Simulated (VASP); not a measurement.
# CaO (Fm-3m) in VASP: further runs

The runs below take CaO through elastic constants, with LDA.

Program: VASP 6.6.1. These are calculated values, not measurements. Logs are shortened: lines on timing, memory, paths and dates and some standing lists are left out, and cuts for length are marked.

## Step 1: The cell of the first run

It takes space group Fm-3m (No. 225, cubic). The conventional cell has a = 4.562 Å, b = 4.562 Å, c = 4.562 Å, α = 90.00°, β = 90.00°, γ = 90.00°. Ca (site symmetry m-3m) has 6 O at 2.28 Å within 3.0 Å. O (site symmetry m-3m) has 6 Ca at 2.28 Å within 3.0 Å.

## Step 2: Elastic constants, LDA

Contents of INCAR:

```
ALGO = Normal
EDIFF = 1E-8
ENCUT = 600
GGA = CA
IBRION = 6
ISIF = 3
ISMEAR = 0
LASPH = T
LCHARG = T
LREAL = F
LWAVE = F
NELM = 80
NFREE = 2
NSW = 1
POTIM = 0.015
PREC = Accurate
SIGMA = 0.01
```

Contents of KPOINTS:

```
k-points
0
Gamma
  8 8 8
```

Contents of POSCAR:

```
CaO
1.0
    0.0000000000      2.2808775868      2.2808775868
    2.2808775868      0.0000000000      2.2808775868
    2.2808775868      2.2808775868      0.0000000000
Ca O
1 1
Direct
    0.0000000000      0.0000000000      0.0000000000
    0.5000000000      0.5000000000      0.5000000000
```

Potentials or basis: VASP PAW LDA potentials, release 64 (Ca_sv, O).

The run is started by

```console
cat potpaw_LDA.64/Ca_sv/POTCAR potpaw_LDA.64/O/POTCAR > POTCAR
mpirun -np 1 vasp_std > vasp.out
```

OUTCAR:

```text
EDIFF = 1E-8
   ENCUT = 600
   GGA = CA
   IBRION = 6
   ISIF = 3
   ISMEAR = 0
   LASPH = T
   LREAL = F
   NELM = 80
   NFREE = 2
   NSW = 1
   POTIM = 0.015
   PREC = Accurate

 ion  position               nearest neighbor table
   1  0.000  0.000  0.000-   2 2.28   2 2.28   2 2.28   2 2.28   2 2.28   2 2.28
   2  0.500  0.500  0.500-   1 2.28   1 2.28   1 2.28   1 2.28   1 2.28   1 2.28

  LATTYP: Found a face centered cubic cell.
 ALAT       =     4.5617551736

  Lattice vectors:

 A1 = (   0.0000000000,   2.2808775868,   2.2808775868)
 A2 = (   2.2808775868,   0.0000000000,   2.2808775868)
 A3 = (   2.2808775868,   2.2808775868,   0.0000000000)

Analysis of symmetry for initial positions (statically):
=====================================================================
 Subroutine PRICEL returns:
 Original cell was already a primitive cell.

 Routine SETGRP: Setting up the symmetry group for a
 face centered cubic supercell.

 Subroutine GETGRP returns: Found 48 space group operations
 (whereof 48 operations were pure point group operations)
 out of a pool of 48 trial point group operations.

The static configuration has the point symmetry O_h .

Analysis of symmetry for dynamics (positions and initial velocities):
=====================================================================
 Subroutine PRICEL returns:
 Original cell was already a primitive cell.

 Routine SETGRP: Setting up the symmetry group for a
 face centered cubic supercell.

 Subroutine GETGRP returns: Found 48 space group operations
 (whereof 48 operations were pure point group operations)
 out of a pool of 48 trial point group operations.

The dynamic configuration has the point symmetry O_h .

 Subroutine INISYM returns: Found 48 space group operations
 (whereof 48 operations are pure point group operations),
 and found     1 'primitive' translations

----------------------------------------------------------------------------------------

                                     Primitive cell

  volume of cell :      23.7321

  direct lattice vectors                    reciprocal lattice vectors
     0.000000000  2.280877587  2.280877587    -0.219213869  0.219213869  0.219213869
     2.280877587  0.000000000  2.280877587     0.219213869 -0.219213869  0.219213869
     2.280877587  2.280877587  0.000000000     0.219213869  0.219213869 -0.219213869

  length of vectors
     3.225648017  3.225648017  3.225648017     0.379689558  0.379689558  0.379689558

  position of ions in fractional coordinates (direct lattice)
     0.000000000  0.000000000  0.000000000
     0.500000000  0.500000000  0.500000000

  ion indices of the primitive-cell ions
   primitive index   ion index
                 1           1
                 2           2

----------------------------------------------------------------------------------------

 KPOINTS: k-points

Automatic generation of k-mesh.
 Grid dimensions read from file:
 generate k-points for:    8    8    8

 Generating k-lattice:

  Cartesian coordinates                     Fractional coordinates (reciprocal lattice)
    -0.027401734  0.027401734  0.027401734     0.125000000  0.000000000  0.000000000
     0.027401734 -0.027401734  0.027401734     0.000000000  0.125000000  0.000000000
     0.027401734  0.027401734 -0.027401734     0.000000000  0.000000000  0.125000000

  Length of vectors
[... 111 lines left out ...]
  --------------------------------------------------------------------------------------
  -------------------------------------------------------------------------------------
  Total        2.4125173      2.4125173      2.4125173     -0.0000000      0.0000000      0.0000000
  in kB      162.8714972    162.8714972    162.8714972     -0.0000000      0.0000000      0.0000000
  external PRESSURE =     162.8714972 kB  Pullay stress =       0.0000000 kB
[... 89 lines left out ...]
  FREE ENERGIE OF THE ION-ELECTRON SYSTEM (eV)
  ---------------------------------------------------
  free  energy   TOTEN  =       -14.0583369344 eV

  energy  without entropy=      -14.0583369344  energy(sigma->0) =      -14.05833693

[... ionic steps 4 to 14 ...]

--------------------------------------- Ionic step       15  -------------------------------------------

 number of electron      16.0000001 magnetization

------------------------ aborting loop because EDIFF is reached ----------------------------------------
[... 67 lines left out ...]
--------------------------------------- Ionic step       17  -------------------------------------------

 number of electron      16.0000000 magnetization

 Free energy of the ion-electron system (eV)
  ---------------------------------------------------
  ext. energy  EPLUGINS =         0.00000000
  ---------------------------------------------------
  free energy    TOTEN  =       -14.10123031 eV

  energy without entropy =      -14.10123031  energy(sigma->0) =      -14.10123031

 E-fermi :   3.0700     XC(G=0): -11.8200

 val. band max:        3.0058540559   @ k =   0.0000   0.0000   0.0000
 cond. band min:       6.3253514390   @ k =   0.0000   0.5000   0.5000
 fundamental gap:      3.3194973830
 Fermi energy:         3.0699857908

 k-point     1 :       0.0000    0.0000    0.0000
  band No.  band energies     occupation
      1     -33.4981      2.00000
      2     -14.3757      2.00000
      3     -14.3749      2.00000
      4     -14.3749      2.00000
      5     -12.5077      2.00000
      6       3.0057      2.00000
      7       3.0057      2.00000
      8       3.0059      2.00000
      9       8.9578      0.00000
     10       9.4432      0.00000
     11       9.4446      0.00000
     12       9.4446      0.00000
[... 331 lines left out ...]
 k-point    24 :      -0.3750    0.2500    0.1250
  band No.  band energies     occupation
      1     -33.2424      2.00000
      2     -16.0546      2.00000
      3     -14.8004      2.00000
      4     -14.5947      2.00000
      5     -10.9590      2.00000
      6       0.6507      2.00000
      7       1.6865      2.00000
      8       1.7110      2.00000
      9      10.2406      0.00000
     10      10.3177      0.00000
     11      12.6470      0.00000
     12      13.1708      0.00000

 [... further k-points ...]

------------------------ aborting loop because EDIFF is reached ----------------------------------------

  FORCE on cell =-STRESS in cart. coord.  units (eV):
  Direction    XX          YY          ZZ          XY          YZ          ZX
  --------------------------------------------------------------------------------------
  -------------------------------------------------------------------------------------
  Total        2.4214938      2.4112632      2.4112632     -0.0000000      0.0000000      0.0000000
  in kB      163.4775122    162.7868310    162.7868310     -0.0000000      0.0000000      0.0000000
  external PRESSURE =     163.0170581 kB  Pullay stress =       0.0000000 kB
[... 17 lines left out ...]
  FREE ENERGIE OF THE ION-ELECTRON SYSTEM (eV)
  ---------------------------------------------------
  free  energy   TOTEN  =       -14.1012303116 eV

  energy  without entropy=      -14.1012303116  energy(sigma->0) =      -14.10123031

 INTERNAL STRAIN TENSORS FROM STRAINED CELLS
 ============================================

 INTERNAL STRAIN TENSOR FOR ION    1 for displacements in x,y,z  (eV/Angst):
          X           Y           Z          XY          YZ          ZX
  --------------------------------------------------------------------------------
  x    -0.00000     0.00000     0.00000     0.00000     0.00000     0.00000
  y    -0.00000     0.00000    -0.00000     0.00000    -0.00000     0.00000
  z     0.00000     0.00000     0.00000     0.00000     0.00000     0.00000

 INTERNAL STRAIN TENSORS FROM DISPLACED ATOMS
 ============================================

 INTERNAL STRAIN TENSOR FOR ION    1 for displacements in x,y,z  (eV/Angst):
          X           Y           Z          XY          YZ          ZX
  --------------------------------------------------------------------------------
  x     0.00000     0.00000     0.00000     0.00000     0.00000     0.00000
  y     0.00000     0.00000     0.00000     0.00000     0.00000     0.00000
  z     0.00000     0.00000     0.00000     0.00000     0.00000     0.00000

 INTERNAL STRAIN TENSOR FOR ION    2 for displacements in x,y,z  (eV/Angst):
          X           Y           Z          XY          YZ          ZX
  --------------------------------------------------------------------------------
  x     0.00000     0.00000     0.00000     0.00000     0.00000     0.00000
  y     0.00000     0.00000     0.00000     0.00000     0.00000     0.00000
  z     0.00000     0.00000     0.00000     0.00000     0.00000     0.00000

 Eigenvectors and eigenvalues of the dynamical matrix
 ----------------------------------------------------

   1 f  =   11.046717 THz    69.408568 2PiTHz  368.478806 cm-1    45.685529 meV
             X         Y         Z           dx          dy          dz
      0.000000  0.000000  0.000000    -0.533932    0.000000    0.000000
      2.280878  2.280878  2.280878     0.845527    0.000000    0.000000
[... 21 lines left out ...]
   6 f/i=    0.002858 THz     0.017957 2PiTHz    0.095328 cm-1     0.011819 meV
             X         Y         Z           dx          dy          dz
      0.000000  0.000000  0.000000     0.000000   -0.478960    0.696788
      2.280878  2.280878  2.280878     0.000000   -0.302453    0.440006

--------------------------------------------------------------------------------------------------------

 ELASTIC MODULI CONTR FROM IONIC RELAXATION (kBar)
 Direction    XX          YY          ZZ          XY          YZ          ZX
 --------------------------------------------------------------------------------
 XX           0.0000      0.0000      0.0000      0.0000      0.0000      0.0000
 YY           0.0000      0.0000      0.0000      0.0000      0.0000      0.0000
 ZZ           0.0000      0.0000      0.0000      0.0000      0.0000      0.0000
 XY           0.0000      0.0000      0.0000      0.0000      0.0000      0.0000
 YZ           0.0000      0.0000      0.0000      0.0000      0.0000      0.0000
 ZX           0.0000      0.0000      0.0000      0.0000      0.0000      0.0000
 --------------------------------------------------------------------------------

 TOTAL ELASTIC MODULI (kBar)
 Direction    XX          YY          ZZ          XY          YZ          ZX
 --------------------------------------------------------------------------------
 XX        4014.8941    699.0388    699.0388      0.0000      0.0000      0.0000
 YY         699.0388   4014.8941    699.0388     -0.0000      0.0000     -0.0000
 ZZ         699.0388    699.0388   4014.8941      0.0000     -0.0000     -0.0000
 XY           0.0000     -0.0000      0.0000    774.1004     -0.0000      0.0000
 YZ           0.0000      0.0000     -0.0000     -0.0000    774.1004     -0.0000
 ZX           0.0000     -0.0000     -0.0000      0.0000     -0.0000    774.1004
 --------------------------------------------------------------------------------
```

Run time: 10 min. Hardware: 1 thread of Oxide Virtual Turin-like, shared host; peak memory 0.2 GiB.

What came out:

```
Elastic constants C11, C12, C44                         : 418, 86, 77 GPa
Voigt bulk modulus                                      : 197 GPa
Highest phonon frequency at Γ, LO-TO splitting left out : 368 cm⁻¹
```

Phonon frequencies in cm⁻¹ (negative: imaginary):
```tsv
q point	frequencies
(0.000, 0.000, 0.000)	0 0 0 368 368 368
```

Elastic tensor in Voigt notation (GPa, in the Cartesian axes of the cell as first typed):
```
418  86  86   0   0   0
 86 418  86   0   0   0
 86  86 418   0   0   0
  0   0   0  77   0   0
  0   0   0   0  77   0
  0   0   0   0   0  77
```

Clamped-ion elastic tensor (GPa):
```
418  86  86   0   0   0
 86 418  86   0   0   0
 86  86 418   0   0   0
  0   0   0  77   0   0
  0   0   0   0  77   0
  0   0   0   0   0  77
```

On the elastic constants: the cell is under a pressure of 16.3 GPa, the mean of the first three numbers on OUTCAR's first "in kB" line. With IBRION = 6, VASP's tables follow a convention in which the nine constants of the upper-left block (C11, C12, …, C33) lack the cell's pressure, while stability, moduli and sound speeds follow from the slopes of stress against strain, which include it. So 16.3 GPa was added to those nine, and the others, such as C44, are unchanged. That makes C11 418 GPa in place of 401, and the Voigt bulk modulus 197 GPa in place of 180. The table in the OUTCAR excerpt is as VASP printed it.

Caveat: the cell is under stress, which shifts elastic constants.

## Step 3: Elastic constants, LDA

This run uses another cell than the first one, of 12.20 Å³/atom.

Contents of INCAR:

```
  PREC = Accurate
  ENCUT = 600
  EDIFF = 1E-8
  ISMEAR = 0
  SIGMA = 0.01
  LREAL = F
  LASPH = T
  NELM = 60
  ALGO = Normal
  ISIF = 3
  LWAVE = F
  LCHARG = T
  GGA = CA
  NBANDS = 15
  IBRION = 6
  NFREE = 2
  POTIM = 0.015
  NSW = 1
```

Contents of KPOINTS:

```
Automatic mesh
0
Gamma
  8 8 8
```

Contents of POSCAR:

```
CaO
1.0
    0.0000000000      2.3019539926      2.3019539926
    2.3019539926      0.0000000000      2.3019539926
    2.3019539926      2.3019539926      0.0000000000
Ca O
1 1
Direct
    0.0000000000      0.0000000000      0.0000000000
    0.5000000000      0.5000000000      0.5000000000
```

Potentials or basis: VASP PAW LDA potentials, release 64 (Ca_sv, O).

The run is started by

```console
cat potpaw_LDA.64/Ca_sv/POTCAR potpaw_LDA.64/O/POTCAR > POTCAR
mpirun -np 1 vasp_std > vasp.out
```

Wall time 13 min (1 thread of Oxide Virtual Turin-like, shared host); peak memory 0.21 GiB.

The run converged. Its results:

```yaml
Elastic_constants_C11_C12_C44: 370, 79, 78 GPa
Voigt_bulk_modulus: 176 GPa
Highest_phonon_frequency_at_Γ_LO-TO_splitting_left_out: 348 cm⁻¹
```

Phonon frequencies in cm⁻¹ (negative: imaginary):
```tsv
q point	frequencies
(0.000, 0.000, 0.000)	0 0 0 348 348 348
```

Elastic tensor in Voigt notation (GPa, in the Cartesian axes of the cell as first typed):
```
370  79  79   0   0   0
 79 370  79   0   0   0
 79  79 370   0   0   0
  0   0   0  78   0   0
  0   0   0   0  78   0
  0   0   0   0   0  78
```

Clamped-ion elastic tensor (GPa):
```
370  79  79   0   0   0
 79 370  79   0   0   0
 79  79 370   0   0   0
  0   0   0  78   0   0
  0   0   0   0  78   0
  0   0   0   0   0  78
```

On the elastic constants: here the cell is under a pressure of 11.1 GPa, so 11.1 GPa was added to the nine constants of the upper-left block (C11, C12, …, C33). That makes C11 370 GPa in place of 359, and the Voigt bulk modulus 176 GPa in place of 165.

Caveat: the cell is under stress, which shifts elastic constants.

## Step 4: Elastic constants, LDA

This run uses another cell than the first one, of 12.42 Å³/atom.

Contents of INCAR:

```
ALGO = Normal ; EDIFF = 1E-8
ENCUT = 600 ; IBRION = 6
ISIF = 3 ; ISMEAR = 0
LASPH = T ; LCHARG = T
LREAL = F ; LWAVE = F
NELM = 60 ; NFREE = 2
NSW = 1 ; POTIM = 0.015
PREC = Accurate ; SIGMA = 0.01
```

Contents of KPOINTS:

```
k-points
0
Gamma
  8 8 8
```

Contents of POSCAR:

```
CaO
1.0
    0.0000000000      2.3159654343      2.3159654343
    2.3159654343      0.0000000000      2.3159654343
    2.3159654343      2.3159654343      0.0000000000
Ca O
1 1
Direct
    0.0000000000      0.0000000000      0.0000000000
    0.5000000000      0.5000000000      0.5000000000
```

The run is started by

```console
cat potpaw_LDA.64/Ca_sv/POTCAR potpaw_LDA.64/O/POTCAR > POTCAR
mpirun -np 1 vasp_std > vasp.out
```

It took 8.2 min on 1 thread of Oxide Virtual Turin-like, shared host; peak memory 0.2 GiB.

Results (log left out):

```yaml
Elastic_constants_C11_C12_C44: 341, 74, 79 GPa
Voigt_bulk_modulus: 163 GPa
Highest_phonon_frequency_at_Γ_LO-TO_splitting_left_out: 335 cm⁻¹
```

Phonon frequencies in cm⁻¹ (negative: imaginary):
```tsv
q point	frequencies
(0.000, 0.000, 0.000)	0 0 0 335 335 335
```

Elastic tensor in Voigt notation (GPa, in the Cartesian axes of the cell as first typed):
```
341  74  74   0   0   0
 74 341  74   0   0   0
 74  74 341   0   0   0
  0   0   0  79   0   0
  0   0   0   0  79   0
  0   0   0   0   0  79
```

Clamped-ion elastic tensor (GPa):
```
341  74  74   0   0   0
 74 341  74   0   0   0
 74  74 341   0   0   0
  0   0   0  79   0   0
  0   0   0   0  79   0
  0   0   0   0   0  79
```

On the elastic constants: here the cell is under a pressure of 8.0 GPa, so 8.0 GPa was added to the nine constants of the upper-left block (C11, C12, …, C33). That makes C11 341 GPa in place of 333, and the Voigt bulk modulus 163 GPa in place of 155.

Caveat: the cell is under stress, which shifts elastic constants.

[end of part 1 of 2]
